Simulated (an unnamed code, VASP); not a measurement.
**AlH3 in VASP and in the unnamed code**

File INCAR:

```
SYSTEM = AlH3
PREC = Accurate
ENCUT = 520
EDIFF = 1E-6
ISMEAR = 0
SIGMA = 0.1
LREAL = .FALSE.
LASPH = .TRUE.
NELM = 60
ALGO = Normal
ISIF = 2
LWAVE = .FALSE.
LCHARG = .FALSE.
GGA = PE
NBANDS = 21
```

Contents of KPOINTS:

```
Automatic mesh
0
G
  3 3 6
  0 0 0
```

The input POSCAR:

```
AlH3
1.0
    6.7192811300      0.0000000000      0.0000000000
   -3.3596405600      5.8190681500      0.0000000000
    0.0000000000      0.0000000000      3.4484508700
Al H
3 9
Direct
    0.5000000000      0.0000000000      0.0000000000
    0.5000000000      0.5000000000      0.0000000000
    0.0000000000      0.5000000000      0.0000000000
    0.5000000000      0.0000000000      0.5000000000
    0.5000000000      0.7500000000      0.0000000000
    0.5000000000      0.2500000000      0.0000000000
    0.2500000000      0.7500000000      0.0000000000
    0.7500000000      0.2500000000      0.0000000000
    0.5000000000      0.5000000000      0.5000000000
    0.2500000000      0.5000000000      0.0000000000
    0.7500000000      0.5000000000      0.0000000000
    0.0000000000      0.5000000000      0.5000000000
```

Input for the unnamed code:

```yaml
crystal:
  lattice:
    - [6.71928113, 0.0, 0.0]
    - [-3.35964056, 5.81906815, 0.0]
    - [0.0, 0.0, 3.44845087]
  atoms:
    - { symbol: Al, position: [0.5, 0.0, 0.0] }
    - { symbol: Al, position: [0.5, 0.5, 0.0] }
    - { symbol: Al, position: [0.0, 0.5, 0.0] }
    - { symbol: H, position: [0.5, 0.0, 0.5] }
    - { symbol: H, position: [0.5, 0.75, 0.0] }
    - { symbol: H, position: [0.5, 0.25, 0.0] }
    - { symbol: H, position: [0.25, 0.75, 0.0] }
    - { symbol: H, position: [0.75, 0.25, 0.0] }
    - { symbol: H, position: [0.5, 0.5, 0.5] }
    - { symbol: H, position: [0.25, 0.5, 0.0] }
    - { symbol: H, position: [0.75, 0.5, 0.0] }
    - { symbol: H, position: [0.0, 0.5, 0.5] }
basis:
  ecutwfc: 420
kpoints:
  mp_grid: { grid: [3, 3, 6] }
hamiltonian:
  xc: pbe
scf:
  occupations: { method: gaussian, width: 0.1 }
  lower_state_search: "off"
output:
  forces: true
  stress: true
  eigenvalues: true
```

Alike in both runs: task single point; functional PBE; k mesh 3 × 3 × 6; occupations gaussian, width 0.1 eV; no spin polarisation.

|  | VASP | unnamed code |
| --- | --- | --- |
| version | VASP 6.6.1 | unnamed code |
| potentials or method | VASP PAW PBE potentials, release 64 (Al, H), cutoff 520 eV | scalar-relativistic, plane waves, PAW |
| valence electrons in the cell | 18 | 18 |

```csv
,VASP,unnamed code,unnamed code less VASP
gap on the k mesh at the Fermi level (eV),2.18,2.19,+0.013
least direct gap on the mesh (eV),3.31,3.31,+0.002
pressure (GPa),4.1,4.2,+0.16
"traceless stress, the component that is largest in VASP (GPa)",-4.33,-4.34,-0.010
rms of the force components (eV/Å),0.622,0.624,+0.0012
```

Atom by atom the forces differ by 0.001 eV/Å (rms over components).

Cost of the runs:

- unnamed code: 2.5 s of wall time on 1 thread of an Arm Neoverse V2, started by `dft run input.yaml --threads 1 --pin off --max-ram 2048MiB --backend cpu --events-out ev --progress --plain --runs-dir out`.

Each time is that of a single run on a shared host, so it is rough. A time includes anything else that the run computed. The unnamed code was a development build. These times show the scale of the cost.
